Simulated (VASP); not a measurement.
Here is a VASP 6.6.1 calculation.

File INCAR:

```
SYSTEM = B2Te
  ALGO = Normal
  EDIFF = 1E-6
  ENCUT = 500
  GGA = PE
  GGA_COMPAT = .FALSE.
  ISIF = 2
  ISMEAR = 0
  IVDW = 12
  LASPH = .TRUE.
  LCHARG = .FALSE.
  LREAL = .FALSE.
  LWAVE = .FALSE.
  NBANDS = 13
  NELM = 120
  PREC = Accurate
  SIGMA = 0.1
```

The input KPOINTS:

```
k-points
0
G
  18 18 10
  0 0 0
```

POSCAR

```
B2Te
1.0
    3.4296746269      0.0000000000      0.0000000000
   -1.7148373135      2.9701853536      0.0000000000
    0.0000000000      0.0000000000      4.5289056425
B Te
2 1
Direct
    0.6666666667      0.3333333333      0.6800046318
    0.6666666667      0.3333333333      0.3199953682
    0.0000000000      0.0000000000      0.0000000000
```

Potentials or basis: VASP PAW PBE potentials, release 64 (B, Te).

The run is started by

```bash
$ cat potpaw_PBE.64/B/POTCAR potpaw_PBE.64/Te/POTCAR > POTCAR
$ mpirun -np 1 vasp_std > vasp.out
```

(1) Predict the largest force.

(2) Estimate the dispersion energy per atom.

(3) What does it give for the pressure?

(4) Estimate the band gap on the k mesh.

## Answers

(1) 0.025 eV/Å.

(2) -0.296 eV.

(3) -3.0 GPa.

(4) zero (bands 6 and 7 overlap by 2.92 eV).

Caveat: the cell stands under tension; spin-orbit coupling is left out, which moves the levels of the heavy elements.

Time and hardware: the PBE+D3(BJ) single point behind this (3 atoms in its input) needed 1.7 min on one MPI rank of Intel Xeon 8481C. The host was shared with other jobs, which can slow a run.
